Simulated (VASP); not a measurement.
# I (Fd-3m) in VASP: notebook

I is run at these levels: PBE, r2SCAN; tasks: single point.

Program: VASP 6.6.1. These are calculated values, not measurements. Logs are shortened: lines on timing, memory, paths and dates and some standing lists are left out, and cuts for length are marked.

### Step 1. The cell of the first run

It takes space group Fd-3m (No. 227, cubic). The conventional cell has a = 7.748 Å, b = 7.748 Å, c = 7.748 Å, α = 90.00°, β = 90.00°, γ = 90.00°. Within 4.4 Å of I (site symmetry -43m) lie 4 I at 3.36 Å.

### Step 2. Single point, PBE

File INCAR:

```
SYSTEM = I
PREC = Accurate
ENCUT = 500
EDIFF = 1E-6
ISMEAR = -1
SIGMA = 0.06122561905347299
LREAL = .FALSE.
LASPH = .TRUE.
NELM = 120
ALGO = Normal
ISIF = 2
LWAVE = .FALSE.
LCHARG = .TRUE.
GGA = PE
LELF = .TRUE.
LVHAR = .TRUE.
NBANDS = 14
GGA_COMPAT = .FALSE.
```

File KPOINTS:

```
regular mesh
0
G
  8 8 8
  0 0 0
```

File POSCAR:

```
I
1.0
    0.0000000000      3.8741682211      3.8741682211
    3.8741682211      0.0000000000      3.8741682211
    3.8741682211      3.8741682211      0.0000000000
I
2
Direct
    0.0000000000      0.0000000000      0.0000000000
    0.2500000000      0.2500000000      0.2500000000
```

Potentials or basis: VASP PAW PBE potentials, release 64 (I).

On the command line:

```
$ cat potpaw_PBE.64/I/POTCAR > POTCAR
$ mpirun -np 1 vasp_std > vasp.out
```

OUTCAR:

```text
SYSTEM = I
   PREC = Accurate
   ENCUT = 500
   EDIFF = 1E-6
   ISMEAR = -1
   LREAL = .FALSE.
   LASPH = .TRUE.
   NELM = 120
   ISIF = 2
   GGA = PE

 ion  position               nearest neighbor table
   1  0.000  0.000  0.000-   2 3.36   2 3.36   2 3.36   2 3.36
   2  0.250  0.250  0.250-   1 3.36   1 3.36   1 3.36   1 3.36

  LATTYP: Found a face centered cubic cell.
 ALAT       =     7.7483364422

  Lattice vectors:

 A1 = (   0.0000000000,   3.8741682211,   3.8741682211)
 A2 = (   3.8741682211,   0.0000000000,   3.8741682211)
 A3 = (   3.8741682211,   3.8741682211,   0.0000000000)

Analysis of symmetry for initial positions (statically):
=====================================================================
 Subroutine PRICEL returns:
 Original cell was already a primitive cell.

 Routine SETGRP: Setting up the symmetry group for a
 face centered cubic supercell.

 Subroutine GETGRP returns: Found 48 space group operations
 (whereof 24 operations were pure point group operations)
 out of a pool of 48 trial point group operations.

The static configuration has the point symmetry T_d .
 The point group associated with its full space group is O_h .

Analysis of symmetry for dynamics (positions and initial velocities):
=====================================================================
 Subroutine PRICEL returns:
 Original cell was already a primitive cell.

 Routine SETGRP: Setting up the symmetry group for a
 face centered cubic supercell.

 Subroutine GETGRP returns: Found 48 space group operations
 (whereof 24 operations were pure point group operations)
 out of a pool of 48 trial point group operations.

The dynamic configuration has the point symmetry T_d .
 The point group associated with its full space group is O_h .

 Subroutine INISYM returns: Found 48 space group operations
 (whereof 24 operations are pure point group operations),
 and found     1 'primitive' translations

----------------------------------------------------------------------------------------

                                     Primitive cell

  volume of cell :     116.2962

  direct lattice vectors                    reciprocal lattice vectors
     0.000000000  3.874168221  3.874168221    -0.129059961  0.129059961  0.129059961
     3.874168221  0.000000000  3.874168221     0.129059961 -0.129059961  0.129059961
     3.874168221  3.874168221  0.000000000     0.129059961  0.129059961 -0.129059961

  length of vectors
     5.478901241  5.478901241  5.478901241     0.223538410  0.223538410  0.223538410

  position of ions in fractional coordinates (direct lattice)
     0.000000000  0.000000000  0.000000000
     0.250000000  0.250000000  0.250000000

  ion indices of the primitive-cell ions
   primitive index   ion index
                 1           1
                 2           2

----------------------------------------------------------------------------------------

 KPOINTS: regular mesh

Automatic generation of k-mesh.
 Grid dimensions read from file:
 generate k-points for:    8    8    8

 Generating k-lattice:

  Cartesian coordinates                     Fractional coordinates (reciprocal lattice)
    -0.016132495  0.016132495  0.016132495     0.125000000  0.000000000  0.000000000
     0.016132495 -0.016132495  0.016132495     0.000000000  0.125000000  0.000000000
     0.016132495  0.016132495 -0.016132495     0.000000000  0.000000000  0.125000000

  Length of vectors
     0.027942301  0.027942301  0.027942301

  Shift w.r.t. Gamma in fractional coordinates (k-lattice)
     0.000000000  0.000000000  0.000000000

 Subroutine IBZKPT returns following result:
 ===========================================

 Found     29 irreducible k-points:

 Following reciprocal coordinates:
            Coordinates               Weight
  0.000000  0.000000  0.000000      1.000000
  0.125000  0.000000  0.000000      8.000000
  0.250000  0.000000  0.000000      8.000000
  0.375000  0.000000  0.000000      8.000000
  0.500000  0.000000  0.000000      4.000000
  0.125000  0.125000  0.000000      6.000000
[... 16 lines left out ...]
  0.500000  0.250000  0.125000     48.000000
 -0.375000  0.250000  0.125000     24.000000
 [... further k-points ...]
   k-points           NKPTS =     29   k-points in BZ     NKDIM =     29   number of bands    NBANDS=     14
   number of dos      NEDOS =    301   number of ions     NIONS =      2
   total plane-waves  NPLWV =  64000
   dimension x,y,z NGX =    40 NGY =   40 NGZ =   40
   dimension x,y,z NGXF=    80 NGYF=   80 NGZF=   80
   ions per type =               2
   NGX,Y,Z   is equivalent  to a cutoff of  12.14, 12.14, 12.14 a.u.
   NGXF,Y,Z  is equivalent  to a cutoff of  24.27, 24.27, 24.27 a.u.
 SYSTEM =  I
   PREC   = accura    normal or accurate (medium, high low for compatibility)
   ISTART =      0    job   : 0-new  1-cont  2-samecut
   ICHARG =      2    charge: 1-file 2-atom 10-const
   ISPIN  =      1    spin polarized calculation?
   LNONCOLLINEAR =      F non collinear calculations
   LSORBIT =      F    spin-orbit coupling
   LASPH  =      T    aspherical Exc in radial PAW
   ENCUT  =  500.0 eV  36.75 Ry    6.06 a.u.   9.99  9.99  9.99*2*pi/ulx,y,z
   NELM   =    120;   NELMIN=  2; NELMDL= -5     # of ELM steps
   EDIFF  = 0.1E-05   stopping-criterion for ELM
   LREAL  =      F    real-space projection
   EDIFFG = 0.1E-04   stopping-criterion for IOM
   NSW    =      0    number of steps for IOM
   IBRION =     -1    ionic relax: 0-MD 1-quasi-New 2-CG
   NFREE  =      0    steps in history (QN), initial steepest desc. (CG)
   ISIF   =      2    stress and relaxation
   ISYM   =      2    0-nonsym 1-usesym 2-fastsym
   POTIM  = 0.5000    time-step for ionic-motion
   TEBEG  =    0.0;   TEEND  =   0.0 temperature during run
   PSTRESS=    0.0 pullay stress
   NELECT =      14.0000    total number of electrons
   NUPDOWN=      -1.0000    fix difference up-down
   EMIN   =  10.00;   EMAX   =-10.00  energy-range for DOS
   EFERMI =   0.00;   METHOD = LEGACY
   ISMEAR =    -1;   SIGMA  =   0.06  broadening in eV -4-tet -1-fermi 0-gaus
   EFERMI_NEDOS =   21; number of points for ismear=-14 and -15
   IALGO  =     38    algorithm
   IMIX   =      4    mixing-type and parameters
     AMIX     =   0.40;   BMIX     =  1.00
     AMIX_MAG =   1.60;   BMIX_MAG =  1.00
  volume/ion in A,a.u.               =      58.15       392.40
  Fermi-wavevector in a.u.,A,eV,Ry     =   0.808343  1.527547  8.890298  0.653418
  Thomas-Fermi vector in A             =   1.917131
   LORBIT       =      0    0 simple, 1 ext, 2 COOP (PROOUT), +10 PAW based schemes
   GGA     = PE    functional components
   LHFCALC =     F    Hartree Fock is set to
   AEXX    =    0.0000 exact exchange contribution
   IVDW    =     0    specifies the selected vdW correction
   LEPSILON=     F    determine dielectric tensor
   LRPA    =     F    only Hartree local field effects (RPA)
 non-spin polarized calculation
  energy-cutoff  :      500.00
  volume of cell :      116.30
 maximum number of plane-waves:      2996
   NGX = 19   NGY = 19   NGZ = 19

 number of electron      13.9999998 magnetization

 Free energy of the ion-electron system (eV)
  ---------------------------------------------------
  ext. energy  EPLUGINS =         0.00000000
  ---------------------------------------------------
  free energy    TOTEN  =        -1.96618829 eV

  energy without entropy =       -1.90780734  energy(sigma->0) =       -1.93699781

 E-fermi :   0.6327     XC(G=0):  -6.5506

 val. band max:        0.6138163073   @ k =   0.3750   0.2500   0.0000
 cond. band min:       0.6551207207   @ k =  -0.3750   0.1250   0.0000
 fundamental gap:      0.0413044134
 Fermi energy:         0.6326622953

 k-point     1 :       0.0000    0.0000    0.0000
  band No.  band energies     occupation
      1     -12.4102      2.00000
      2     -10.4078      2.00000
      3      -2.0451      2.00000
      4      -2.0451      2.00000
      5      -2.0451      2.00000
      6      -0.2624      2.00000
      7      -0.2624      2.00000
      8      -0.2624      2.00000
      9       5.0245      0.00000
     10       7.4908      0.00000
     11       7.4908      0.00000
     12       8.8526      0.00000
     13       8.8526      0.00000
     14       8.8526      0.00000

 k-point     2 :       0.1250    0.0000    0.0000
  band No.  band energies     occupation
      1     -12.3637      2.00000
      2     -10.4805      2.00000
      3      -2.1098      2.00000
      4      -2.1098      2.00000
      5      -2.0887      2.00000
      6      -0.1837      2.00000
      7      -0.1676      2.00000
      8      -0.1676      2.00000
      9       5.2927      0.00000
     10       7.3053      0.00000
     11       7.3053      0.00000
     12       8.6736      0.00000
     13       9.3253      0.00000
     14       9.3253      0.00000

 k-point     3 :       0.2500    0.0000    0.0000
  band No.  band energies     occupation
      1     -12.2356      2.00000
      2     -10.6706      2.00000
      3      -2.2446      2.00000
      4      -2.2446      2.00000
      5      -2.2078      2.00000
      6       0.0383      1.99988
      7       0.0383      1.99988
      8       0.0612      1.99982
      9       5.9060      0.00000
     10       7.1672      0.00000
     11       7.1672      0.00000
     12       8.4288      0.00000
     13       9.3977      0.00000
     14       9.9732      0.00000

 k-point     4 :       0.3750    0.0000    0.0000
  band No.  band energies     occupation
      1     -12.0704      2.00000
      2     -10.8959      2.00000
      3      -2.3586      2.00000
      4      -2.3586      2.00000
      5      -2.3349      2.00000
      6       0.2205      1.99762
      7       0.2205      1.99762
      8       0.3763      1.97008
      9       6.4410      0.00000
     10       7.3190      0.00000
     11       7.3190      0.00000
     12       7.6598      0.00000
     13       9.2670      0.00000
     14       9.2670      0.00000

 k-point     5 :       0.5000    0.0000    0.0000
  band No.  band energies     occupation
      1     -11.9811      2.00000
      2     -11.0096      2.00000
      3      -2.4014      2.00000
      4      -2.4014      2.00000
      5      -2.3879      2.00000
      6       0.2906      1.99254
      7       0.2906      1.99254
      8       0.5285      1.69137
      9       6.8264      0.00000
     10       6.9900      0.00000
     11       7.5422      0.00000
[... 276 lines left out ...]
 k-point    22 :       0.3750    0.2500    0.1250
  band No.  band energies     occupation
      1     -12.1184      2.00000
      2     -10.8320      2.00000
      3      -2.6053      2.00000
      4      -2.4143      2.00000
      5      -1.7722      2.00000
      6      -0.4026      2.00000
      7       0.3406      1.98319
      8       0.5144      1.74689
      9       6.3578      0.00000
     10       6.4340      0.00000
     11       7.7210      0.00000
     12       8.7225      0.00000
     13       9.3854      0.00000
     14       9.9447      0.00000

 k-point    23 :       0.5000    0.2500    0.1250
  band No.  band energies     occupation
      1     -11.9497      2.00000
      2     -11.0474      2.00000
      3      -2.7866      2.00000
      4      -2.5138      2.00000
      5      -1.6888      2.00000
      6      -0.3111      2.00000
      7       0.4943      1.81107
      8       0.7359      0.31260
      9       6.4321      0.00000
     10       6.5359      0.00000
     11       7.7318      0.00000
     12       8.3719      0.00000
     13       9.3781      0.00000
     14       9.8749      0.00000

 k-point    24 :      -0.3750    0.2500    0.1250
  band No.  band energies     occupation
      1     -11.8511      2.00000
      2     -11.1650      2.00000
      3      -2.8525      2.00000
      4      -2.5581      2.00000
      5      -1.6641      2.00000
      6      -0.2433      2.00000
      7       0.5491      1.59323
      8       0.8208      0.08852
      9       6.2982      0.00000
     10       6.6832      0.00000
     11       7.6837      0.00000
     12       8.2984      0.00000
     13       9.2497      0.00000
     14      10.0605      0.00000

 [... further k-points ...]
[... 5 lines left out ...]
  --------------------------------------------------------------------------------------
  -------------------------------------------------------------------------------------
  Total        0.3423879      0.3423879      0.3423879      0.0000000      0.0000000      0.0000000
  in kB        4.7169747      4.7169747      4.7169747      0.0000000      0.0000000      0.0000000
  external PRESSURE =       4.7169747 kB  Pullay stress =       0.0000000 kB

 VOLUME and BASIS-vectors are now :
 -----------------------------------------------------------------------------
  energy-cutoff  :      500.00
  volume of cell :      116.30
      direct lattice vectors                 reciprocal lattice vectors
     0.000000000  3.874168221  3.874168221    -0.129059961  0.129059961  0.129059961
     3.874168221  0.000000000  3.874168221     0.129059961 -0.129059961  0.129059961
     3.874168221  3.874168221  0.000000000     0.129059961  0.129059961 -0.129059961

 POSITION                                       TOTAL-FORCE (eV/Angst)
 -----------------------------------------------------------------------------------
      0.00000      0.00000      0.00000         0.000000     -0.000000     -0.000000
      1.93708      1.93708      1.93708        -0.000000      0.000000      0.000000
 -----------------------------------------------------------------------------------
    total drift:                               -0.000000      0.000000      0.000000

  FREE ENERGIE OF THE ION-ELECTRON SYSTEM (eV)
  ---------------------------------------------------
  free  energy   TOTEN  =        -1.9661882874 eV

  energy  without entropy=       -1.9078073416  energy(sigma->0) =       -1.93699781
```

Wall time 30 s (1 thread of Intel Xeon 8481C, shared host); peak memory 0.24 GiB.

What came out:

* Free energy: -1.9662 eV
* Pressure: 0.5 GPa
* Band gap on the k mesh: zero (bands 7 and 8 overlap by 1.27 eV)

Levels at points of the mesh, in eV from the Fermi level:
| k point | band 5 | band 6 | band 7 | band 8 | band 9 | band 10 |
| --- | --- | --- | --- | --- | --- | --- |
| (0.00, 0.00, 0.00) | -2.68 | -0.90 | -0.90 | -0.90 | 4.39 | 6.86 |
| (0.50, 0.00, 0.00) | -3.02 | -0.34 | -0.34 | -0.10 | 6.19 | 6.36 |
| (0.50, 0.50, 0.00) | -1.76 | -1.76 | 0.38 | 0.38 | 5.66 | 5.66 |

Caveat: spin-orbit coupling is left out, which moves the levels of the heavy elements.

### Step 3. Single point, r2SCAN

This run uses another cell than the first one, of 57.54 Å³/atom.

File POSCAR:

```
I
1.0
    0.0000000000      3.8606692677      3.8606692677
    3.8606692677      0.0000000000      3.8606692677
    3.8606692677      3.8606692677      0.0000000000
I
2
Direct
    0.0000000000      0.0000000000      0.0000000000
    0.2500000000      0.2500000000      0.2500000000
```

File INCAR.step1:

```
PREC = Accurate
ENCUT = 550
ISMEAR = -1
SIGMA = 0.1
LREAL = F
LASPH = T
NELM = 120
NBANDS = 14
GGA = PE
ALGO = Normal
EDIFF = 1E-5
LWAVE = T
LCHARG = F
GGA_COMPAT = F
```

File INCAR.step2:

```
PREC = Accurate
ENCUT = 550
EDIFF = 1E-6
ISMEAR = -1
SIGMA = 0.1
LREAL = F
LASPH = T
NELM = 120
ALGO = Normal
ISIF = 2
LWAVE = F
LCHARG = F
METAGGA = R2SCAN
LMIXTAU = T
NBANDS = 14
ISTART = 1
GGA_COMPAT = F
```

File KPOINTS:

```
regular mesh
0
Gamma
  8 8 8
```

Potentials or basis: VASP PAW PBE potentials, release 64 (I).

On the command line:

```
$ cat potpaw_PBE.64/I/POTCAR > POTCAR
$ cp INCAR.step1 INCAR
$ mpirun -np 1 vasp_std > vasp.out
$ cp INCAR.step2 INCAR
$ mpirun -np 1 vasp_std > vasp.out
```

It took 2 min on 1 thread of Intel Xeon 8481C, shared host; peak memory 0.29 GiB.

The run converged. Its results:

- Free energy: -47.8029 eV
- Pressure: 0.6 GPa
- Band gap on the k mesh: zero (bands 7 and 8 overlap by 1.35 eV)

Levels at points of the mesh, in eV from the Fermi level:
| k point | band 4 | band 5 | band 6 | band 7 | band 8 | band 9 | band 10 | band 11 |
| --- | --- | --- | --- | --- | --- | --- | --- | --- |
| (0.00, 0.00, 0.00) | -2.83 | -2.83 | -0.94 | -0.94 | -0.94 | 4.71 | 7.37 | 7.37 |
| (0.50, 0.00, 0.00) | -3.21 | -3.17 | -0.36 | -0.36 | -0.07 | 6.46 | 6.72 | 7.37 |
| (0.50, 0.50, 0.00) | -3.60 | -1.82 | -1.82 | 0.41 | 0.41 | 5.97 | 5.97 | 8.66 |

Caveat: the PAW data sets were made with another functional, which shifts forces and pressure a little; spin-orbit coupling is left out, which moves the levels of the heavy elements.

### Step 4. Single point, PBE

File INCAR:

```
  ALGO = Normal
  EDIFF = 1E-6
  ENCUT = 500
  GGA = PE
  GGA_COMPAT = F
  ISIF = 2
  ISMEAR = -1
  LASPH = T
  LCHARG = F
  LREAL = F
  LWAVE = F
  NBANDS = 14
  NELM = 120
  PREC = Accurate
  SIGMA = 0.06122561905347299
```

File KPOINTS:

```
k-points
0
Gamma
  8 8 8
```

File POSCAR:

```
I
1.0
    0.0000000000      3.8741682211      3.8741682211
    3.8741682211      0.0000000000      3.8741682211
    3.8741682211      3.8741682211      0.0000000000
I
2
Direct
    0.0000000000      0.0000000000      0.0000000000
    0.2500000000      0.2500000000      0.2500000000
```

On the command line:

```
$ cat potpaw_PBE.64/I/POTCAR > POTCAR
$ mpirun -np 1 vasp_std > vasp.out
```

Run time: 32 s. Hardware: 1 thread of Intel Xeon 8481C, shared host; peak memory 0.25 GiB.

Results (log left out):

* Free energy: -1.9662 eV
* Pressure: 0.5 GPa
* Band gap on the k mesh: zero (bands 7 and 8 overlap by 1.27 eV)

Levels at points of the mesh, in eV from the Fermi level:
| k point | band 4 | band 5 | band 6 | band 7 | band 8 | band 9 | band 10 | band 11 |
| --- | --- | --- | --- | --- | --- | --- | --- | --- |
| (0.00, 0.00, 0.00) | -2.68 | -2.68 | -0.90 | -0.90 | -0.90 | 4.39 | 6.86 | 6.86 |
| (0.50, 0.00, 0.00) | -3.03 | -3.02 | -0.34 | -0.34 | -0.10 | 6.19 | 6.36 | 6.91 |
| (0.50, 0.50, 0.00) | -3.41 | -1.76 | -1.76 | 0.38 | 0.38 | 5.66 | 5.66 | 8.14 |

Caveat: spin-orbit coupling is left out, which moves the levels of the heavy elements.

The gap in the log of VASP goes by the Fermi energy; the results here count the filled bands.